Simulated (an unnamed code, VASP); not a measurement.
# Two plane-wave programs on Ni

Contents of INCAR:

```
SYSTEM = Ni
ALGO = Normal ; EDIFF = 1E-6
ENCUT = 520 ; GGA = CA
ISIF = 2 ; ISMEAR = -1
ISPIN = 2 ; LASPH = .True.
LCHARG = .True. ; LELF = .True.
LMAXMIX = 4 ; LORBIT = 11
LREAL = .False. ; LVHAR = .True.
LWAVE = .False. ; MAGMOM = 0.572 0.612 0.612
NBANDS = 26 ; NELM = 150
PREC = Accurate ; SIGMA = 0.05
```

File KPOINTS:

```
k-points
0
Gamma
  11 11 15
  0 0 0
```

File POSCAR:

```
Ni
1.0
    3.8311600478      0.0000000000      0.0000000000
   -1.9155800239      3.3178819274      0.0000000000
    0.0000000000      0.0000000000      2.3170250493
Ni
3
Direct
    1.0000000000      1.0000000000      1.0000000000
    0.3333333333      0.6666666667      0.5000000000
    0.6666666667      0.3333333333      0.5000000000
```

Input for the unnamed code:

```yaml
crystal:
  lattice:
    - [3.8311600478, 0.0, 0.0]
    - [-1.9155800239, 3.3178819274, 0.0]
    - [0.0, 0.0, 2.3170250493]
  atoms:
    - { symbol: Ni, position: [1.0, 1.0, 1.0], spin: 0.572 }
    - { symbol: Ni, position: [0.3333333333, 0.6666666667, 0.5], spin: 0.612 }
    - { symbol: Ni, position: [0.6666666667, 0.3333333333, 0.5], spin: 0.612 }
hamiltonian:
  xc: lda
  pseudopotentials:
    kind: paw
    paw:
      Ni: "pseudopotentials/Ni.paw"
basis:
  ecutwfc: 420
  fft_grid_basis: typed
kpoints:
  mp_grid: { grid: [11, 11, 15], shift: [0, 0, 0] }
magnetization:
  spin_polarized: true
scf:
  occupations: { method: fermi_dirac, width: 0.05 }
  lower_state_search: "off"
output:
  stress: true
```

Alike in both runs: task single point; functional LDA; k mesh 11 × 11 × 15; occupations fermi-dirac, width 0.05 eV; collinear spin.

```csv
,VASP,unnamed code
version,VASP 6.6.1,unnamed code
potentials or method,"VASP PAW LDA potentials, release 64 (Ni), cutoff 520 eV","plane waves (420 eV) with PAW, scalar-relativistic"
valence electrons in the cell,30,54
```

|  | VASP | unnamed code | unnamed code less VASP |
| --- | --- | --- | --- |
| pressure (GPa) | 10.3 | 10.8 | +0.52 |
| traceless stress, the component that is largest in VASP (GPa) | -0.95 | -0.48 | +0.464 |
| net moment per atom (μB) | 0.50 | 0.54 | +0.041 |
| size of the moment on the site where the two differ most (μB) | 0.50 | 0.57 | +0.068 |

LDA's correlation is that of Perdew and Zunger in VASP and of Perdew and Wang (1992) in the unnamed code. Site moments also hang on the region over which each program counts them. VASP's potentials hold 30 valence electrons a cell and the unnamed code's 54, so a difference there can come from the potentials and not from the codes.
